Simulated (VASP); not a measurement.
# SnTe (Fm-3m) in VASP: further runs

The runs below take SnTe through single point, with PBEsol-based global hybrid with 25 % exact exchange, HSE06.

Program: VASP 6.6.1. These are calculated values, not measurements. Logs are shortened: lines on timing, memory, paths and dates and some standing lists are left out, and cuts for length are marked.

## (1) The cell of the first run

The structure is cubic, space group Fm-3m (No. 225). Conventional cell: a = 6.259 Å, b = 6.259 Å, c = 6.259 Å, α = 90.00°, β = 90.00°, γ = 90.00°. Te (site symmetry m-3m) has 6 Sn at 3.13 Å within 4.1 Å. Within 4.1 Å of Sn (site symmetry m-3m) lie 6 Te at 3.13 Å.

## (2) Single point, PBEsol-based global hybrid with 25 % exact exchange

POSCAR reads:

```
SnTe
1.0
    0.0000000000      3.1297027185      3.1297027185
    3.1297027185      0.0000000000      3.1297027185
    3.1297027185      3.1297027185      0.0000000000
Te Sn
1 1
Direct
    0.5000000000      0.5000000000      0.5000000000
    0.0000000000      0.0000000000      0.0000000000
```

INCAR.step1 reads:

```
PREC = Accurate ; ENCUT = 520
EDIFF = 1E-5 ; ISMEAR = -1
SIGMA = 0.05 ; LREAL = False
LASPH = True ; NELM = 80
ALGO = Normal ; ISIF = 2
LWAVE = True ; LCHARG = False
NBANDS = 17 ; GGA = PE
```

INCAR.step2 reads:

```
PREC = Accurate ; ENCUT = 520
EDIFF = 1E-7 ; ISMEAR = -1
SIGMA = 0.05 ; LREAL = False
LASPH = True ; NELM = 80
ALGO = Normal ; ISIF = 2
LWAVE = False ; LCHARG = False
GGA = PS ; LHFCALC = True
AEXX = 0.25 ; PRECFOCK = Normal
NBANDS = 17 ; ISTART = 1
```

KPOINTS reads:

```
Automatic mesh
0
Gamma
  4 4 4
```

Potentials or basis: VASP PAW PBE potentials, release 64 (Te, Sn_d).

The run is started by

```bash
cat potpaw_PBE.64/Te/POTCAR potpaw_PBE.64/Sn_d/POTCAR > POTCAR
cp INCAR.step1 INCAR
mpirun -np 1 vasp_std > vasp.out
cp INCAR.step2 INCAR
mpirun -np 1 vasp_std > vasp.out
```

OUTCAR:

```text
PREC = Accurate
   ENCUT = 520
   EDIFF = 1E-7
   ISMEAR = -1
   LREAL = False
   LASPH = True
   NELM = 80
   ISIF = 2
   GGA = PS
   LHFCALC = True
   AEXX = 0.25
   PRECFOCK = Normal
   ISTART = 1

 ion  position               nearest neighbor table
   1  0.500  0.500  0.500-   2 3.13   2 3.13   2 3.13   2 3.13   2 3.13   2 3.13
   2  0.000  0.000  0.000-   1 3.13   1 3.13   1 3.13   1 3.13   1 3.13   1 3.13

  LATTYP: Found a face centered cubic cell.
 ALAT       =     6.2594054370

  Lattice vectors:

 A1 = (   0.0000000000,   3.1297027185,   3.1297027185)
 A2 = (   3.1297027185,   0.0000000000,   3.1297027185)
 A3 = (   3.1297027185,   3.1297027185,   0.0000000000)

Analysis of symmetry for initial positions (statically):
=====================================================================
 Subroutine PRICEL returns:
 Original cell was already a primitive cell.

 Routine SETGRP: Setting up the symmetry group for a
 face centered cubic supercell.

 Subroutine GETGRP returns: Found 48 space group operations
 (whereof 48 operations were pure point group operations)
 out of a pool of 48 trial point group operations.

The static configuration has the point symmetry O_h .

Analysis of symmetry for dynamics (positions and initial velocities):
=====================================================================
 Subroutine PRICEL returns:
 Original cell was already a primitive cell.

 Routine SETGRP: Setting up the symmetry group for a
 face centered cubic supercell.

 Subroutine GETGRP returns: Found 48 space group operations
 (whereof 48 operations were pure point group operations)
 out of a pool of 48 trial point group operations.

The dynamic configuration has the point symmetry O_h .

 Subroutine INISYM returns: Found 48 space group operations
 (whereof 48 operations are pure point group operations),
 and found     1 'primitive' translations

----------------------------------------------------------------------------------------

                                     Primitive cell

  volume of cell :      61.3111

  direct lattice vectors                    reciprocal lattice vectors
     0.000000000  3.129702718  3.129702718    -0.159759583  0.159759583  0.159759583
     3.129702718  0.000000000  3.129702718     0.159759583 -0.159759583  0.159759583
     3.129702718  3.129702718  0.000000000     0.159759583  0.159759583 -0.159759583

  length of vectors
     4.426068031  4.426068031  4.426068031     0.276711714  0.276711714  0.276711714

  position of ions in fractional coordinates (direct lattice)
     0.500000000  0.500000000  0.500000000
     0.000000000  0.000000000  0.000000000

  ion indices of the primitive-cell ions
   primitive index   ion index
                 1           1
                 2           2

----------------------------------------------------------------------------------------

 KPOINTS: Automatic mesh

Automatic generation of k-mesh.
 Grid dimensions read from file:
 generate k-points for:    4    4    4

 Generating k-lattice:

  Cartesian coordinates                     Fractional coordinates (reciprocal lattice)
    -0.039939896  0.039939896  0.039939896     0.250000000  0.000000000  0.000000000
     0.039939896 -0.039939896  0.039939896     0.000000000  0.250000000  0.000000000
     0.039939896  0.039939896 -0.039939896     0.000000000  0.000000000  0.250000000

  Length of vectors
     0.069177929  0.069177929  0.069177929

  Shift w.r.t. Gamma in fractional coordinates (k-lattice)
     0.000000000  0.000000000  0.000000000

 Subroutine IBZKPT returns following result:
 ===========================================

 Found      8 irreducible k-points:

 Following reciprocal coordinates:
            Coordinates               Weight
  0.000000  0.000000  0.000000      1.000000
  0.250000  0.000000  0.000000      8.000000
  0.500000  0.000000  0.000000      4.000000
  0.250000  0.250000  0.000000      6.000000
  0.500000  0.250000  0.000000     24.000000
 -0.250000  0.250000  0.000000     12.000000
  0.500000  0.500000  0.000000      3.000000
 -0.250000  0.500000  0.250000      6.000000
   k-points           NKPTS =      8   k-points in BZ     NKDIM =     64   number of bands    NBANDS=     17
   number of dos      NEDOS =    301   number of ions     NIONS =      2
   total plane-waves  NPLWV =  46656
   dimension x,y,z NGX =    36 NGY =   36 NGZ =   36
   dimension x,y,z NGXF=    72 NGYF=   72 NGZF=   72
   ions per type =               1   1
   NGX,Y,Z   is equivalent  to a cutoff of  13.52, 13.52, 13.52 a.u.
   NGXF,Y,Z  is equivalent  to a cutoff of  27.04, 27.04, 27.04 a.u.
 SYSTEM =  unknown system
   PREC   = accura    normal or accurate (medium, high low for compatibility)
   ISTART =      1    job   : 0-new  1-cont  2-samecut
   ICHARG =      0    charge: 1-file 2-atom 10-const
   ISPIN  =      1    spin polarized calculation?
   LNONCOLLINEAR =      F non collinear calculations
   LSORBIT =      F    spin-orbit coupling
   LASPH  =      T    aspherical Exc in radial PAW
   ENCUT  =  520.0 eV  38.22 Ry    6.18 a.u.   8.23  8.23  8.23*2*pi/ulx,y,z
   NELM   =     80;   NELMIN=  2; NELMDL=  0     # of ELM steps
   EDIFF  = 0.1E-06   stopping-criterion for ELM
   LREAL  =      F    real-space projection
   EDIFFG = 0.1E-05   stopping-criterion for IOM
   NSW    =      0    number of steps for IOM
   IBRION =     -1    ionic relax: 0-MD 1-quasi-New 2-CG
   NFREE  =      0    steps in history (QN), initial steepest desc. (CG)
   ISIF   =      2    stress and relaxation
   ISYM   =      3    0-nonsym 1-usesym 2-fastsym
   POTIM  = 0.5000    time-step for ionic-motion
   TEBEG  =    0.0;   TEEND  =   0.0 temperature during run
   PSTRESS=    0.0 pullay stress
   NELECT =      20.0000    total number of electrons
   NUPDOWN=      -1.0000    fix difference up-down
   EMIN   =  10.00;   EMAX   =-10.00  energy-range for DOS
   EFERMI =   0.00;   METHOD = LEGACY
   ISMEAR =    -1;   SIGMA  =   0.05  broadening in eV -4-tet -1-fermi 0-gaus
   EFERMI_NEDOS =   21; number of points for ismear=-14 and -15
   IALGO  =     38    algorithm
   IMIX   =      1    mixing-type and parameters
     AMIX     =   0.40;   BMIX     =  1.00
     AMIX_MAG =   1.60;   BMIX_MAG =  1.00
  volume/ion in A,a.u.               =      30.66       206.87
[... 30 lines left out ...]
  free energy    TOTEN  =       -10.59898545 eV

  energy without entropy =      -10.59891381  energy(sigma->0) =      -10.59894963

 E-fermi :   7.0901     XC(G=0):  -7.7220

 val. band max:        6.7263073508   @ k =   0.5000   0.0000   0.0000
 cond. band min:       7.4540367817   @ k =   0.5000   0.0000   0.0000
 fundamental gap:      0.7277294309
 Fermi energy:         7.0901007329

 k-point     1 :       0.0000    0.0000    0.0000
  band No.  band energies     occupation
      1     -17.7158      2.00000
      2     -17.7158      2.00000
      3     -17.6989      2.00000
      4     -17.6989      2.00000
      5     -17.6989      2.00000
      6      -7.9133      2.00000
      7       1.5262      2.00000
      8       4.0006      2.00000
      9       4.0006      2.00000
     10       4.0006      2.00000
     11      11.2624      0.00000
     12      11.2624      0.00000
     13      11.2624      0.00000
     14      12.4455      0.00000
     15      12.4455      0.00000
     16      12.4455      0.00000
     17      14.5249      0.00000

 k-point     2 :       0.2500    0.0000    0.0000
  band No.  band energies     occupation
      1     -17.7191      2.00000
      2     -17.7191      2.00000
      3     -17.6984      2.00000
      4     -17.6954      2.00000
      5     -17.6954      2.00000
      6      -7.3316      2.00000
      7      -0.9704      2.00000
      8       4.1353      2.00000
      9       4.1353      2.00000
     10       5.6131      2.00000
     11       9.1433      0.00000
     12       9.1433      0.00000
     13       9.2004      0.00000
     14      12.8479      0.00000
     15      13.7858      0.00000
     16      13.7858      0.00000
     17      18.0250      0.00000

 k-point     3 :       0.5000    0.0000    0.0000
  band No.  band energies     occupation
      1     -17.7229      2.00000
      2     -17.7229      2.00000
      3     -17.6977      2.00000
      4     -17.6915      2.00000
      5     -17.6915      2.00000
      6      -6.4030      2.00000
      7      -2.9671      2.00000
      8       4.3812      2.00000
      9       4.3812      2.00000
     10       6.7263      1.99862
     11       7.4540      0.00138
     12       7.7817      0.00000
     13       7.7817      0.00000
     14      15.7543      0.00000
     15      16.8344      0.00000
     16      16.9171      0.00000
     17      16.9171      0.00000

 k-point     4 :       0.2500    0.2500    0.0000
  band No.  band energies     occupation
      1     -17.7265      2.00000
      2     -17.7132      2.00000
      3     -17.7013      2.00000
      4     -17.6930      2.00000
      5     -17.6930      2.00000
      6      -7.1466      2.00000
      7      -0.5508      2.00000
      8       2.9474      2.00000
      9       2.9474      2.00000
     10       4.2842      2.00000
     11       9.6648      0.00000
     12      10.4987      0.00000
     13      11.8266      0.00000
     14      11.8266      0.00000
     15      15.5223      0.00000
     16      15.5803      0.00000
     17      15.5803      0.00000

 k-point     5 :       0.5000    0.2500    0.0000
  band No.  band energies     occupation
      1     -17.7300      2.00000
      2     -17.7164      2.00000
      3     -17.6990      2.00000
      4     -17.6910      2.00000
      5     -17.6893      2.00000
      6      -6.2517      2.00000
      7      -2.1054      2.00000
      8       1.7176      2.00000
      9       2.9482      2.00000
     10       3.7896      2.00000
     11      10.3101      0.00000
     12      10.3603      0.00000
     13      11.8937      0.00000
     14      12.1045      0.00000
     15      16.5731      0.00000
     16      17.2403      0.00000
     17      18.2149      0.00000

 k-point     6 :      -0.2500    0.2500    0.0000
  band No.  band energies     occupation
      1     -17.7228      2.00000
      2     -17.7216      2.00000
      3     -17.6958      2.00000
      4     -17.6935      2.00000
      5     -17.6925      2.00000
      6      -6.5483      2.00000
      7      -2.0337      2.00000
      8       1.7294      2.00000
      9       4.1766      2.00000
     10       5.5244      2.00000
     11       8.4069      0.00000
     12       8.6782      0.00000
     13      11.9909      0.00000
     14      13.9009      0.00000
     15      14.2279      0.00000
     16      15.8894      0.00000
     17      16.9643      0.00000

 k-point     7 :       0.5000    0.5000    0.0000
  band No.  band energies     occupation
      1     -17.7378      2.00000
      2     -17.7106      2.00000
      3     -17.7036      2.00000
      4     -17.6867      2.00000
      5     -17.6867      2.00000
      6      -6.0395      2.00000
      7      -0.6443      2.00000
      8      -0.0045      2.00000
      9       2.1498      2.00000
     10       2.1498      2.00000
     11       9.5989      0.00000
     12      13.0486      0.00000
     13      13.0486      0.00000
     14      14.6719      0.00000
     15      17.1041      0.00000
     16      18.7153      0.00000
     17      19.3046      0.00000

 k-point     8 :      -0.2500    0.5000    0.2500
  band No.  band energies     occupation
      1     -17.7310      2.00000
      2     -17.7171      2.00000
      3     -17.6953      2.00000
      4     -17.6953      2.00000
      5     -17.6867      2.00000
      6      -5.9317      2.00000
      7      -1.7783      2.00000
      8       0.8722      2.00000
      9       0.8722      2.00000
     10       5.6399      2.00000
     11       8.3401      0.00000
     12      12.3889      0.00000
     13      12.3889      0.00000
     14      14.2203      0.00000
     15      14.2203      0.00000
     16      18.4818      0.00000
     17      19.2033      0.00000

------------------------ aborting loop because EDIFF is reached ----------------------------------------

  FORCE on cell =-STRESS in cart. coord.  units (eV):
  Direction    XX          YY          ZZ          XY          YZ          ZX
  --------------------------------------------------------------------------------------
  -------------------------------------------------------------------------------------
  Total       -0.3318411     -0.3318411     -0.3318411     -0.0000000     -0.0000000      0.0000000
  in kB       -8.6716456     -8.6716456     -8.6716456     -0.0000000     -0.0000000      0.0000000
  external PRESSURE =      -8.6716456 kB  Pullay stress =       0.0000000 kB

 VOLUME and BASIS-vectors are now :
 -----------------------------------------------------------------------------
  energy-cutoff  :      520.00
  volume of cell :       61.31
      direct lattice vectors                 reciprocal lattice vectors
     0.000000000  3.129702718  3.129702718    -0.159759583  0.159759583  0.159759583
     3.129702718  0.000000000  3.129702718     0.159759583 -0.159759583  0.159759583
     3.129702718  3.129702718  0.000000000     0.159759583  0.159759583 -0.159759583

 POSITION                                       TOTAL-FORCE (eV/Angst)
 -----------------------------------------------------------------------------------
      3.12970      3.12970      3.12970        -0.000000     -0.000000     -0.000000
      0.00000      0.00000      0.00000         0.000000      0.000000      0.000000
 -----------------------------------------------------------------------------------
    total drift:                               -0.000001     -0.000000     -0.000001

  FREE ENERGIE OF THE ION-ELECTRON SYSTEM (eV)
  ---------------------------------------------------
  free  energy   TOTEN  =       -10.5989854464 eV

  energy  without entropy=      -10.5989138096  energy(sigma->0) =      -10.59894963
```

It took 24 min on 1 thread of AMD EPYC 7R43 (Zen 3), shared host; peak memory 0.18 GiB.

Results:

```yaml
Free_energy: -10.5990 eV
Pressure: -0.9 GPa
Band_gap_on_the_k_mesh: 0.73 eV
```

Caveat: the k points lie up to 0.43 Å⁻¹ apart; the PAW data sets were made with another functional, which shifts forces and pressure a little; spin-orbit coupling is left out, which moves the levels of the heavy elements. A k mesh can miss the band edges.

## (3) Single point, PBEsol-based global hybrid with 25 % exact exchange

This run uses another cell than the first one, of 31.28 Å³/atom.

POSCAR reads:

```
SnTe
1.0
    0.0000000000      3.1508500000      3.1508500000
    3.1508500000      0.0000000000      3.1508500000
    3.1508500000      3.1508500000      0.0000000000
Te Sn
1 1
Direct
    0.5000000000      0.5000000000      0.5000000000
    0.0000000000      0.0000000000      0.0000000000
```

INCAR.step1 reads:

```
SYSTEM = SnTe
PREC = Accurate
ENCUT = 520
EDIFF = 1E-5
ISMEAR = -1
SIGMA = 0.05
LREAL = .FALSE.
LASPH = .TRUE.
NELM = 80
ALGO = Normal
ISIF = 2
LWAVE = .TRUE.
LCHARG = .FALSE.
NBANDS = 17
GGA = PE
```

INCAR.step2 reads:

```
SYSTEM = SnTe
PREC = Accurate
ENCUT = 520
EDIFF = 1E-6
ISMEAR = -1
SIGMA = 0.05
LREAL = .FALSE.
LASPH = .TRUE.
NELM = 80
ALGO = Normal
ISIF = 2
LWAVE = .FALSE.
LCHARG = .FALSE.
GGA = PS
LHFCALC = .TRUE.
AEXX = 0.25
PRECFOCK = Normal
NBANDS = 17
ISTART = 1
```

KPOINTS reads:

```
regular mesh
0
G
  4 4 4
  0 0 0
```

Potentials or basis: VASP PAW PBE potentials, release 64 (Te, Sn_d).

The run is started by

```bash
cat potpaw_PBE.64/Te/POTCAR potpaw_PBE.64/Sn_d/POTCAR > POTCAR
cp INCAR.step1 INCAR
mpirun -np 1 vasp_std > vasp.out
cp INCAR.step2 INCAR
mpirun -np 1 vasp_std > vasp.out
```

It took 19 min on 1 thread of AMD EPYC 7R43 (Zen 3), shared host; peak memory 0.17 GiB.

The run converged. Its results:

```
Free energy            : -10.5887 eV
Pressure               : -1.8 GPa
Band gap on the k mesh : 0.64 eV
```

Levels at points of the mesh, in eV from the valence-band top:
```tsv
k point	band 7	band 8	band 9	band 10	band 11	band 12	band 13	band 14
(0.00, 0.00, 0.00)	-5.31	-2.69	-2.69	-2.69	4.47	4.47	4.47	5.73
(0.50, 0.00, 0.00)	-9.59	-2.31	-2.31	0.00	0.64	1.07	1.07	8.95
(0.50, 0.50, 0.00)	-7.37	-6.59	-4.49	-4.49	2.93	6.19	6.19	7.76
```

Caveat: the k points lie up to 0.43 Å⁻¹ apart; the PAW data sets were made with another functional, which shifts forces and pressure a little; spin-orbit coupling is left out, which moves the levels of the heavy elements.

## (4) Single point, HSE06

This run uses another cell than the first one, of 32.15 Å³/atom.

POSCAR reads:

```
SnTe
1.0
    0.0000000000      3.1796065816      3.1796065816
    3.1796065816      0.0000000000      3.1796065816
    3.1796065816      3.1796065816      0.0000000000
Te Sn
1 1
Direct
    0.5000000000      0.5000000000      0.5000000000
    0.0000000000      0.0000000000      0.0000000000
```

INCAR.step1 reads:

```
PREC     = Accurate       # precision mode
ENCUT    = 400            # plane-wave cutoff, eV
EDIFF    = 1E-5           # SCF threshold, eV
ISMEAR   = -1             # smearing method
SIGMA    = 0.05           # smearing width, eV
LREAL    = F              # projectors in reciprocal space
LASPH    = T              # aspherical terms in the spheres
NELM     = 120            # most SCF steps
ALGO     = Normal         # electronic algorithm
ISIF     = 2              # what is computed and relaxed
LWAVE    = T              # write WAVECAR
LCHARG   = F              # write CHGCAR
NBANDS   = 17             # bands
GGA      = PE             # functional
GGA_COMPAT= F
```

INCAR.step2 reads:

```
PREC     = Accurate       # precision mode
ENCUT    = 400            # plane-wave cutoff, eV
EDIFF    = 1E-6           # SCF threshold, eV
ISMEAR   = -1             # smearing method
SIGMA    = 0.05           # smearing width, eV
LREAL    = F              # projectors in reciprocal space
LASPH    = T              # aspherical terms in the spheres
NELM     = 120            # most SCF steps
ALGO     = Normal         # electronic algorithm
ISIF     = 2              # what is computed and relaxed
LWAVE    = F              # write WAVECAR
LCHARG   = F              # write CHGCAR
GGA      = PE             # functional
LHFCALC  = T              # exact exchange
HFSCREEN = 0.2079         # screening, 1/A
PRECFOCK = Normal       
NBANDS   = 17             # bands
ISTART   = 1            
GGA_COMPAT= F
```

KPOINTS reads:

```
regular mesh
0
Gamma
  4 4 4
```

The run is started by

```bash
cat potpaw_PBE.64/Te/POTCAR potpaw_PBE.64/Sn_d/POTCAR > POTCAR
cp INCAR.step1 INCAR
mpirun -np 1 vasp_std > vasp.out
cp INCAR.step2 INCAR
mpirun -np 1 vasp_std > vasp.out
```

Wall time 16 min (1 thread of Oxide Virtual Turin-like, shared host); peak memory 0.24 GiB.

It converged, with:

| Quantity | Value |
| --- | --- |
| Free energy | -9.0239 eV |
| Pressure | -0.3 GPa |
| Band gap on the k mesh | 0.15 eV |

Levels at points of the mesh, in eV from the valence-band top:
```tsv
k point	band 7	band 8	band 9	band 10	band 11	band 12	band 13	band 14
(0.00, 0.00, 0.00)	-5.22	-2.49	-2.49	-2.49	3.79	3.79	3.79	5.18
(0.50, 0.00, 0.00)	-9.22	-2.15	-2.15	0.00	0.15	0.57	0.57	8.30
(0.50, 0.50, 0.00)	-7.15	-6.18	-4.20	-4.20	2.49	5.43	5.43	6.93
```

Caveat: the k points lie up to 0.43 Å⁻¹ apart; the PAW data sets were made with another functional, which shifts forces and pressure a little; spin-orbit coupling is left out, which moves the levels of the heavy elements. A k mesh can miss the band edges.

## (5) Summary

```tsv
level	cell	cutoff (eV)	screening parameter	gap on the mesh (eV)	pressure (GPa)
PBEsol-based global hybrid with 25 % exact exchange	a = 4.426 Å, angles 60.0°, 2 atoms	520	-	0.73	-0.9
PBEsol-based global hybrid with 25 % exact exchange	a = 4.456 Å, angles 60.0°, 2 atoms	520	-	0.64	-1.8
HSE06	a = 4.497 Å, angles 60.0°, 2 atoms	400	0.2079 1/Å	0.15	-0.3
```

Alike in all rows: task single point; potentials or basis VASP PAW PBE potentials, release 64 (Te, Sn_d); no spin polarisation; k mesh 4 × 4 × 4; smearing fermi-dirac 0.05 eV.

Caveats: all runs use coarse meshes; the PAW data sets were made with another functional, which shifts forces and pressure a little; spin-orbit coupling is left out, which moves the levels of the heavy elements.

Total energies depend on the potentials used, so only differences within one code and one set of settings carry meaning.
